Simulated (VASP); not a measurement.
## Cd15S16 (a cell with a defect): single point with PBE

Cd15S16 (a cell with a defect):

```xyz
31
Lattice="8.3000 0.0000 0.0000 -4.1500 7.1880 0.0000 0.0000 0.0000 13.4740" Properties=species:S:1:pos:R:3 pbc="T T T"
Cd    0.0000    2.3960    6.7498
Cd   -1.9705    6.0503   -0.1247
Cd   -2.0705    5.9926    6.7483
Cd    4.1500    2.2753   -0.1247
Cd    4.1500    2.3908    6.7483
Cd    1.9705    6.0503   -0.1247
Cd    2.0705    5.9926    6.7483
Cd    1.9990    1.2419    3.2725
Cd    2.0632    1.2048   10.2693
Cd    0.0000    4.7043    3.2725
Cd    0.0000    4.7784   10.2693
Cd    6.3010    1.2419    3.2725
Cd    6.2368    1.2048   10.2693
Cd    4.1500    4.7920    3.2623
Cd    4.1500    4.7920   10.1742
S     0.0000    2.3960    2.3724
S     0.0000    2.3960    9.2711
S    -2.0592    5.9991    2.5116
S    -2.0651    5.9957    9.2840
S     4.1500    2.3778    2.5116
S     4.1500    2.3846    9.2840
S     2.0592    5.9991    2.5116
S     2.0651    5.9957    9.2840
S     2.0753    1.1978    5.8773
S     1.9351    1.2788   12.7358
S     0.0000    4.7924    5.8773
S     0.0000    4.6304   12.7358
S     6.2247    1.1978    5.8773
S     6.3649    1.2788   12.7358
S     4.1500    4.7920    5.8691
S     4.1500    4.7920   12.6890
```

This cell differs from its parent crystal: atoms taken out, then relaxed in part.

```
Program             : VASP 6.6.1
Task                : single point
Functional          : PBE
Potentials or basis : VASP PAW PBE potentials, release 64 (Cd, S)
Cutoff              : 520 eV
k mesh              : 3 × 3 × 2
Occupations         : fermi-dirac, width 0.01 eV
Spin                : no spin polarisation
```

```yaml
Largest_force: 0.064 eV/Å
```

Forces on the atoms (eV/Å):
```
Cd   0.000  0.000 -0.014
Cd  -0.004 -0.002 -0.003
Cd  -0.009 -0.005 -0.015
Cd   0.000  0.005 -0.003
Cd   0.000  0.011 -0.015
Cd   0.004 -0.002 -0.003
Cd   0.009 -0.005 -0.015
Cd   0.000  0.000  0.010
Cd   0.011 -0.006 -0.022
Cd   0.000  0.000  0.010
Cd   0.000  0.013 -0.022
Cd   0.000  0.000  0.010
Cd  -0.011 -0.006 -0.022
Cd   0.000  0.000 -0.021
Cd   0.000  0.000 -0.007
S    0.000  0.000 -0.045
S    0.000  0.000  0.006
S    0.003  0.002  0.000
S    0.003  0.002  0.010
S    0.000 -0.003  0.000
S    0.000 -0.004  0.010
S   -0.003  0.002  0.000
S   -0.003  0.002  0.010
S    0.003 -0.002 -0.001
S   -0.046  0.027  0.035
S    0.000  0.004 -0.001
S    0.000 -0.053  0.035
S   -0.003 -0.002 -0.001
S    0.046  0.027  0.035
S    0.000  0.000  0.009
S    0.000  0.000  0.032
```

Levels at points of the mesh, in eV from the Fermi level:
| k point | band 135 | band 136 | band 137 | band 138 | band 139 | band 140 | band 141 | band 142 | band 143 | band 144 |
| --- | --- | --- | --- | --- | --- | --- | --- | --- | --- | --- |
| (0.00, 0.00, 0.00) | -0.79 | -0.79 | -0.56 | -0.27 | -0.27 | 0.68 | 2.01 | 2.22 | 2.53 | 2.65 |
| (0.00, 0.00, 0.50) | -1.02 | -0.76 | -0.76 | -0.28 | -0.28 | 1.36 | 1.62 | 2.13 | 2.50 | 2.54 |

Wall time 21 min on 1 thread of Intel(R) Xeon(R) Platinum 8488C (Sapphire Rapids) (shared host), peak memory 1.1 GiB.

Caveat: the cell carries a net charge on a neutralising background, which shifts energy and pressure; the cell differs from its parent crystal (atoms taken out, then relaxed in part); the cell is charged against a uniform background, so pressure and absolute levels hang on convention.
